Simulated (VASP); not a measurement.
Crystal: TeO5.

```
CELL_PARAMETERS angstrom
4.68609 0.00000 0.00000
-2.34304 4.05827 0.00000
0.00000 0.00000 4.93676
ATOMIC_POSITIONS crystal
Te 0.00000 0.00000 0.00000
O 0.33333 0.66667 0.68378
O 0.66667 0.33333 0.68378
O 0.66667 0.33333 0.31622
O 0.33333 0.66667 0.31622
O 0.00000 0.00000 0.50000
```

The cell was generated, and may not be a known phase.

| Quantity | Value |
| --- | --- |
| Program | VASP 6.6.1 |
| Task | relaxation of cell and atoms |
| Functional | PBE |
| Potentials or basis | VASP PAW PBE potentials, release 64 (Te, O) |
| Cutoff | 600 eV |
| k mesh | 4 × 4 × 3 |
| Occupations | gaussian, width 0.2 eV |
| Spin | no spin polarisation |

At the start: pressure -22.9 GPa; volume 15.65 Å³/atom.

Task: Where does the relaxation end?

Result: Over 18 steps the energy falls by 1452.8 meV/atom and the volume is 13.24 Å³/atom (-15.4 %); space group P6/mmm (No. 191, to 0.1 Å) before and after.

Step by step:
| step | energy change (eV) | largest force (eV/Å) | pressure (GPa) | volume (Å³) |
| --- | --- | --- | --- | --- |
| 1 | 0.0000 | 4.2176 | -22.90 | 93.88 |
| 2 | 1.7748 | 42.6758 | 110.27 | 64.43 |
| 3 | -1.1502 | 4.3891 | -23.60 | 88.97 |
| 4 | -3.3219 | 5.5770 | -22.89 | 84.84 |
| 5 | -8.2438 | 3.6297 | -6.88 | 74.52 |
| 6 | -8.0670 | 4.1664 | 21.49 | 69.45 |
| 7 | -8.5695 | 1.6524 | 1.34 | 72.52 |
| 8 | -8.5872 | 0.7832 | 4.61 | 71.90 |
| 9 | -8.5224 | 3.3061 | 9.50 | 74.72 |
| 10 | -8.6309 | 0.6543 | 6.27 | 73.04 |
| 11 | -8.6886 | 0.2464 | 2.50 | 75.30 |
| 12 | -8.6961 | 0.0135 | 0.55 | 76.66 |
| 13 | -8.6962 | 0.0346 | 0.72 | 76.54 |
| 14 | -8.7026 | 0.0994 | 0.68 | 77.01 |
| 15 | -8.7132 | 0.2955 | 0.62 | 78.42 |
| 16 | -8.7142 | 0.3715 | 0.62 | 78.96 |
| 17 | -8.7165 | 0.0908 | -0.51 | 79.55 |
| 18 | -8.7167 | 0.0156 | -0.25 | 79.41 |

Final structure:
```cif
data_structure
_symmetry_space_group_name_H-M 'P 1'
_symmetry_Int_Tables_number 1
_cell_length_a 4.8009
_cell_length_b 4.8009
_cell_length_c 3.9783
_cell_angle_alpha 90.000
_cell_angle_beta 90.000
_cell_angle_gamma 120.000
_cell_volume 79.41
loop_
_atom_site_label
_atom_site_type_symbol
_atom_site_fract_x
_atom_site_fract_y
_atom_site_fract_z
_atom_site_occupancy
Te1 Te 0.00000 0.00000 0.00000 1
O1 O 0.33333 0.66667 0.65840 1
O2 O 0.66667 0.33333 0.65840 1
O3 O 0.66667 0.33333 0.34160 1
O4 O 0.33333 0.66667 0.34160 1
O5 O 0.00000 0.00000 0.50000 1
```

Caveat: the k points lie up to 0.53 Å⁻¹ apart in the final cell, too coarse for converged energies and pressures of a metal; the volume moved by over 15 % at a fixed basis, so the end points are rough.

The PBE cell relaxation behind this (6 atoms in its input) took 9.2 min on one MPI rank of Intel Xeon (Emerald Rapids). Launch command: `mpirun -np 1 vasp_std > vasp.out`. The host was shared with other jobs.
